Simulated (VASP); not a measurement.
# InGa5N6 (an interface model) in VASP: a series of runs

Runs on InGa5N6 (an interface model). Level: PBEsol. Tasks: single point.

All numbers are computed with VASP 6.6.1; they aren't measurements. Logs are shortened: lines on timing, memory, paths and dates and some standing lists are left out, and cuts for length are marked.

### 1 The cell of the first run

The cell holds layers of an interface, 12 atoms: a = 3.537 Å, b = 3.537 Å, c = 14.763 Å, α = 90.00°, β = 90.00°, γ = 120.00°.

### 2 Single point, PBEsol

The input, INCAR:

```
SYSTEM = InGa5N6
ALGO = Normal ; EDIFF = 1E-6
ENCUT = 520 ; GGA = PS
GGA_COMPAT = .FALSE. ; ISIF = 2
ISMEAR = -1 ; LASPH = .TRUE.
LCHARG = .FALSE. ; LREAL = .FALSE.
LWAVE = .FALSE. ; NBANDS = 66
NELM = 120 ; PREC = Accurate
SIGMA = 0.05
```

The input, KPOINTS:

```
k-points
0
G
  6 6 1
  0 0 0
```

The input, POSCAR:

```
InGa5N6
1.0
    3.5369290000      0.0000000000      0.0000000000
   -1.7684640000      3.0630700000      0.0000000000
    0.0000000000      0.0000000000     14.7633870000
Ga N In
5 6 1
Direct
    0.6666670000      0.3333330000      0.1608670000
    0.6666670000      0.3333330000      0.4827990000
    0.6666670000      0.3333330000      0.8047320000
    0.3333330000      0.6666670000      0.3218330000
    0.3333330000      0.6666670000      0.6437660000
    0.3333330000      0.6666670000      0.1211460000
    0.3333330000      0.6666670000      0.4430790000
    0.3333330000      0.6666670000      0.7650120000
    0.6666670000      0.3333330000      0.2821130000
    0.6666670000      0.3333330000      0.6040450000
    0.6666670000      0.3333330000      0.9259780000
    0.3333330000      0.6666670000      0.9741380000
```

Potentials or basis: VASP PAW PBE potentials, release 64 (Ga_d, N, In_d).

Started as:

```sh
cat potpaw_PBE.64/Ga_d/POTCAR potpaw_PBE.64/N/POTCAR potpaw_PBE.64/In_d/POTCAR > POTCAR
mpirun -np 1 vasp_std > vasp.out
```

OUTCAR:

```text
SYSTEM = InGa5N6
   EDIFF = 1E-6
   ENCUT = 520
   GGA = PS
   ISIF = 2
   ISMEAR = -1
   LASPH = .TRUE.
   LREAL = .FALSE.
   NELM = 120
   PREC = Accurate

 ion  position               nearest neighbor table
   1  0.667  0.333  0.161-   9 1.79   6 2.12   6 2.12   6 2.12  12 3.43  12 3.43  12 3.43
   2  0.667  0.333  0.483-  10 1.79   7 2.12   7 2.12   7 2.12
   3  0.667  0.333  0.805-  11 1.79   8 2.12   8 2.12   8 2.12  12 3.23  12 3.23  12 3.23
   4  0.333  0.667  0.322-   7 1.79   9 2.12   9 2.12   9 2.12
   5  0.333  0.667  0.644-   8 1.79  10 2.12  10 2.12  10 2.12
   6  0.333  0.667  0.121-   1 2.12   1 2.12   1 2.12  12 2.17
   7  0.333  0.667  0.443-   4 1.79   2 2.12   2 2.12   2 2.12
   8  0.333  0.667  0.765-   5 1.79   3 2.12   3 2.12   3 2.12
   9  0.667  0.333  0.282-   1 1.79   4 2.12   4 2.12   4 2.12
  10  0.667  0.333  0.604-   2 1.79   5 2.12   5 2.12   5 2.12
  11  0.667  0.333  0.926-   3 1.79  12 2.16  12 2.16  12 2.16
  12  0.333  0.667  0.974-  11 2.16  11 2.16  11 2.16   6 2.17   3 3.23   3 3.23   3 3.23   1 3.43
                             1 3.43   1 3.43

  LATTYP: Found a hexagonal cell.
 ALAT       =     3.5369290000
 C/A-ratio  =     4.1740693692

  Lattice vectors:

 A1 = (   3.5369290000,   0.0000000000,   0.0000000000)
 A2 = (  -1.7684640000,   3.0630700000,   0.0000000000)
 A3 = (   0.0000000000,   0.0000000000,  14.7633870000)

Analysis of symmetry for initial positions (statically):
=====================================================================
 Subroutine PRICEL returns:
 Original cell was already a primitive cell.

 Routine SETGRP: Setting up the symmetry group for a
 hexagonal supercell.

 Subroutine GETGRP returns: Found  6 space group operations
 (whereof  6 operations were pure point group operations)
 out of a pool of 24 trial point group operations.

The static configuration has the point symmetry C_3v.

Analysis of symmetry for dynamics (positions and initial velocities):
=====================================================================
 Subroutine PRICEL returns:
 Original cell was already a primitive cell.

 Routine SETGRP: Setting up the symmetry group for a
 hexagonal supercell.

 Subroutine GETGRP returns: Found  6 space group operations
 (whereof  6 operations were pure point group operations)
 out of a pool of 24 trial point group operations.

The dynamic configuration has the point symmetry C_3v.

 Subroutine INISYM returns: Found  6 space group operations
 (whereof  6 operations are pure point group operations),
 and found     1 'primitive' translations

----------------------------------------------------------------------------------------

                                     Primitive cell

  volume of cell :     159.9445

  direct lattice vectors                    reciprocal lattice vectors
     3.536929000  0.000000000  0.000000000     0.282731149  0.163234878  0.000000000
    -1.768464000  3.063070000  0.000000000     0.000000000  0.326469849  0.000000000
     0.000000000  0.000000000 14.763387000     0.000000000  0.000000000  0.067735134

  length of vectors
     3.536929000  3.536928434 14.763387000     0.326469797  0.326469849  0.067735134

  position of ions in fractional coordinates (direct lattice)
     0.666667000  0.333333000  0.160867000
     0.666667000  0.333333000  0.482799000
     0.666667000  0.333333000  0.804732000
     0.333333000  0.666667000  0.321833000
     0.333333000  0.666667000  0.643766000
     0.333333000  0.666667000  0.121146000
     0.333333000  0.666667000  0.443079000
     0.333333000  0.666667000  0.765012000
     0.666667000  0.333333000  0.282113000
     0.666667000  0.333333000  0.604045000
     0.666667000  0.333333000  0.925978000
     0.333333000  0.666667000  0.974138000

  ion indices of the primitive-cell ions
   primitive index   ion index
                 1           1
                 2           2
                 3           3
                 4           4
                 5           5
                 6           6
                 7           7
                 8           8
                 9           9
                10          10
                11          11
                12          12

----------------------------------------------------------------------------------------

 KPOINTS: k-points

Automatic generation of k-mesh.
 Grid dimensions read from file:
 generate k-points for:    6    6    1

 Generating k-lattice:

  Cartesian coordinates                     Fractional coordinates (reciprocal lattice)
     0.047121858  0.027205813  0.000000000     0.166666667  0.000000000  0.000000000
     0.000000000  0.054411641  0.000000000     0.000000000  0.166666667  0.000000000
     0.000000000  0.000000000  0.067735134     0.000000000  0.000000000  1.000000000

  Length of vectors
     0.054411633  0.054411641  0.067735134

  Shift w.r.t. Gamma in fractional coordinates (k-lattice)
     0.000000000  0.000000000  0.000000000

 Subroutine IBZKPT returns following result:
 ===========================================

 Found      7 irreducible k-points:

 Following reciprocal coordinates:
            Coordinates               Weight
  0.000000  0.000000  0.000000      1.000000
  0.166667 -0.000000  0.000000      6.000000
  0.333333 -0.000000  0.000000      6.000000
  0.500000  0.000000  0.000000      3.000000
  0.166667  0.166667  0.000000      6.000000
  0.333333  0.166667  0.000000     12.000000
  0.333333  0.333333  0.000000      2.000000
   k-points           NKPTS =      7   k-points in BZ     NKDIM =      7   number of bands    NBANDS=     66
   number of dos      NEDOS =    301   number of ions     NIONS =     12
   total plane-waves  NPLWV =  87808
   dimension x,y,z NGX =    28 NGY =   28 NGZ =  112
   dimension x,y,z NGXF=    56 NGYF=   56 NGZF=  224
   ions per type =               5   6   1
   NGX,Y,Z   is equivalent  to a cutoff of  13.16, 13.16, 12.61 a.u.
   NGXF,Y,Z  is equivalent  to a cutoff of  26.32, 26.32, 25.22 a.u.
 SYSTEM =  InGa5N6
   PREC   = accura    normal or accurate (medium, high low for compatibility)
   ISTART =      0    job   : 0-new  1-cont  2-samecut
   ICHARG =      2    charge: 1-file 2-atom 10-const
   ISPIN  =      1    spin polarized calculation?
   LNONCOLLINEAR =      F non collinear calculations
   LSORBIT =      F    spin-orbit coupling
   LASPH  =      T    aspherical Exc in radial PAW
   ENCUT  =  520.0 eV  38.22 Ry    6.18 a.u.   6.58  6.58 27.45*2*pi/ulx,y,z
   NELM   =    120;   NELMIN=  2; NELMDL= -5     # of ELM steps
   EDIFF  = 0.1E-05   stopping-criterion for ELM
   LREAL  =      F    real-space projection
   EDIFFG = 0.1E-04   stopping-criterion for IOM
   NSW    =      0    number of steps for IOM
   IBRION =     -1    ionic relax: 0-MD 1-quasi-New 2-CG
   NFREE  =      0    steps in history (QN), initial steepest desc. (CG)
   ISIF   =      2    stress and relaxation
   ISYM   =      2    0-nonsym 1-usesym 2-fastsym
   POTIM  = 0.5000    time-step for ionic-motion
   TEBEG  =    0.0;   TEEND  =   0.0 temperature during run
   PSTRESS=    0.0 pullay stress
   NELECT =     108.0000    total number of electrons
   NUPDOWN=      -1.0000    fix difference up-down
   EMIN   =  10.00;   EMAX   =-10.00  energy-range for DOS
   EFERMI =   0.00;   METHOD = LEGACY
   ISMEAR =    -1;   SIGMA  =   0.05  broadening in eV -4-tet -1-fermi 0-gaus
   EFERMI_NEDOS =   21; number of points for ismear=-14 and -15
   IALGO  =     38    algorithm
   IMIX   =      4    mixing-type and parameters
     AMIX     =   0.40;   BMIX     =  1.00
     AMIX_MAG =   1.60;   BMIX_MAG =  1.00
  volume/ion in A,a.u.               =      13.33        89.95
  Fermi-wavevector in a.u.,A,eV,Ry     =   1.436238  2.714096 28.065809  2.062779
  Thomas-Fermi vector in A             =   2.555448
   LORBIT       =      0    0 simple, 1 ext, 2 COOP (PROOUT), +10 PAW based schemes
   GGA     = PS    functional components
   LHFCALC =     F    Hartree Fock is set to
   AEXX    =    0.0000 exact exchange contribution
   IVDW    =     0    specifies the selected vdW correction
   LEPSILON=     F    determine dielectric tensor
   LRPA    =     F    only Hartree local field effects (RPA)
 non-spin polarized calculation
  energy-cutoff  :      520.00
  volume of cell :      159.94
 maximum number of plane-waves:      4387
 NGX is ok and might be reduce to    28
   NGX = 13   NGY = 13   NGZ = 55

 number of electron     108.0000012 magnetization

 Free energy of the ion-electron system (eV)
  ---------------------------------------------------
  ext. energy  EPLUGINS =         0.00000000
  ---------------------------------------------------
  free energy    TOTEN  =       -73.49406539 eV

  energy without entropy =      -73.49400826  energy(sigma->0) =      -73.49403683

 E-fermi :   4.8162     XC(G=0): -11.1763

 val. band max:        4.4263705190   @ k =   0.0000   0.0000   0.0000
 cond. band min:       5.1527191282   @ k =   0.0000   0.0000   0.0000
 fundamental gap:      0.7263486092
 Fermi energy:         4.8161931098

 k-point     1 :       0.0000    0.0000    0.0000
  band No.  band energies     occupation
      1     -10.9628      2.00000
      2     -10.7274      2.00000
      3     -10.5573      2.00000
      4     -10.4246      2.00000
      5     -10.2877      2.00000
      6      -9.6836      2.00000
[... 58 lines left out ...]
     65      12.3718      0.00000
     66      12.7259      0.00000

 k-point     2 :       0.1667   -0.0000    0.0000
  band No.  band energies     occupation
      1     -10.8683      2.00000
      2     -10.6623      2.00000
      3     -10.5031      2.00000
      4     -10.3859      2.00000
      5     -10.2556      2.00000
      6      -9.6421      2.00000
[... 403 lines left out ...]
     65      11.6585      0.00000
     66      11.8203      0.00000

------------------------ aborting loop because EDIFF is reached ----------------------------------------

  FORCE on cell =-STRESS in cart. coord.  units (eV):
  Direction    XX          YY          ZZ          XY          YZ          ZX
  --------------------------------------------------------------------------------------
  -------------------------------------------------------------------------------------
  Total      -22.9698809    -22.9698754     22.5697291     -0.0000037      0.0000000      0.0000000
  in kB     -230.0912261   -230.0911712    226.0828715     -0.0000376      0.0000000      0.0000000
  external PRESSURE =     -78.0331753 kB  Pullay stress =       0.0000000 kB

 VOLUME and BASIS-vectors are now :
 -----------------------------------------------------------------------------
  energy-cutoff  :      520.00
  volume of cell :      159.94
      direct lattice vectors                 reciprocal lattice vectors
     3.536929000  0.000000000  0.000000000     0.282731149  0.163234878  0.000000000
    -1.768464000  3.063070000  0.000000000     0.000000000  0.326469849  0.000000000
     0.000000000  0.000000000 14.763387000     0.000000000  0.000000000  0.067735134

 POSITION                                       TOTAL-FORCE (eV/Angst)
 -----------------------------------------------------------------------------------
      1.76847      1.02102      2.37494         0.000000     -0.000000     -2.693622
      1.76847      1.02102      7.12775         0.000000     -0.000000     -2.546780
      1.76847      1.02102     11.88057         0.000000     -0.000000     -2.419878
     -0.00000      2.04205      4.75135        -0.000000      0.000000     -2.596465
     -0.00000      2.04205      9.50417        -0.000000      0.000000     -2.541821
     -0.00000      2.04205      1.78853         0.000000      0.000000     -0.044386
     -0.00000      2.04205      6.54135         0.000000     -0.000000      2.547552
     -0.00000      2.04205     11.29417        -0.000000      0.000000      2.550014
      1.76847      1.02102      4.16494        -0.000000      0.000000      2.545342
      1.76847      1.02102      8.91775        -0.000000     -0.000000      2.545473
      1.76847      1.02102     13.67057         0.000000      0.000000      2.125536
     -0.00000      2.04205     14.38158         0.000000      0.000000      0.529035
 -----------------------------------------------------------------------------------
    total drift:                               -0.000128      0.000082      0.000987

  FREE ENERGIE OF THE ION-ELECTRON SYSTEM (eV)
  ---------------------------------------------------
  free  energy   TOTEN  =       -73.4940653927 eV

  energy  without entropy=      -73.4940082595  energy(sigma->0) =      -73.49403683
```

It took 2.2 min on 1 thread of Intel Xeon 8481C, shared host; peak memory 0.31 GiB.

Results:

```yaml
Free_energy: -73.4941 eV
Pressure: -7.8 GPa
Largest_force: 2.694 eV/Å
Band_gap_on_the_k_mesh: 0.73 eV
```

Forces on the atoms (eV/Å):
```
Ga   0.000  0.000 -2.694
Ga   0.000  0.000 -2.547
Ga   0.000  0.000 -2.420
Ga   0.000  0.000 -2.596
Ga   0.000  0.000 -2.542
N    0.000  0.000 -0.044
N    0.000  0.000  2.548
N    0.000  0.000  2.550
N    0.000  0.000  2.545
N    0.000  0.000  2.545
N    0.000  0.000  2.126
In   0.000  0.000  0.529
```

Caveat: the k points lie up to 0.43 Å⁻¹ apart; semilocal functionals underestimate gaps, and a narrow one can read as zero; the PAW data sets were made with another functional, which shifts forces and pressure a little; spin-orbit coupling is left out, which moves the levels of the heavy elements.

(Part 1 of 2 ends here.)
